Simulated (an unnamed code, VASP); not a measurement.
## TeRu4Rh in VASP and in the unnamed code

```
Te Ru Rh
1.0
     0.00000    3.58526    3.58526
     3.58526    0.00000    3.58526
     3.58526    3.58526    0.00000
Te Ru Rh
1 4 1
Direct
  0.75000 0.75000 0.75000
  0.37500 0.87500 0.37500
  0.37500 0.37500 0.87500
  0.37500 0.37500 0.37500
  0.87500 0.37500 0.37500
  0.00000 0.00000 0.00000
```

Alike in both runs: task relaxation of cell and atoms; functional PBE; k mesh 4 × 4 × 4; occupations gaussian, width 0.1 eV; no spin polarisation.

|  | VASP | unnamed code |
| --- | --- | --- |
| version | VASP 6.6.1 | unnamed code |
| potentials or method | VASP PAW PBE potentials, release 64 (Te, Ru_pv, Rh_pv) | scalar-relativistic, plane waves, PAW |
| plane-wave cutoff (eV) | 600 | 420 |
| valence electrons in the cell | 77 | 97 |

The unnamed code gave:

* gap on the k mesh at the Fermi level, each at its own relaxed structure (eV): none
* relaxed volume (Å³/atom): 16.10
* relaxed length of the cell vector where the two differ most in proportion (Å): 5.151

**Question.** Which values does VASP return?

**Answer.** gap on the k mesh at the Fermi level, each at its own relaxed structure (eV): none; relaxed volume (Å³/atom): 16.09; relaxed length of the cell vector where the two differ most in proportion (Å): 5.149.

A gap of «none» marks a metal or a gap that the smearing closes. VASP's potentials hold 77 valence electrons a cell and the unnamed code's 97, so a difference there can come from the potentials and not from the codes.

The k mesh is coarse, so the values compare programs but aren't converged. Spin-orbit coupling is off throughout.

Time and hardware:

|  | VASP | unnamed code |
| --- | --- | --- |
| wall time | not given | 20 s |
| run on | 1 core | 1 thread |
| processor | virtual AMD Turin | Arm Neoverse V2 |
| launch command | `mpirun -np 1 vasp_std > vasp.out` | `dft run input.yaml --threads 1 --pin off --max-ram 2560MiB --backend cpu --events-out ev --progress --plain --runs-dir out` |

Each run was timed once on a shared host, so it is rough. The unnamed code's time covers its whole relaxation, of 5 steps. The unnamed code was a development build. These times show the scale of the cost.
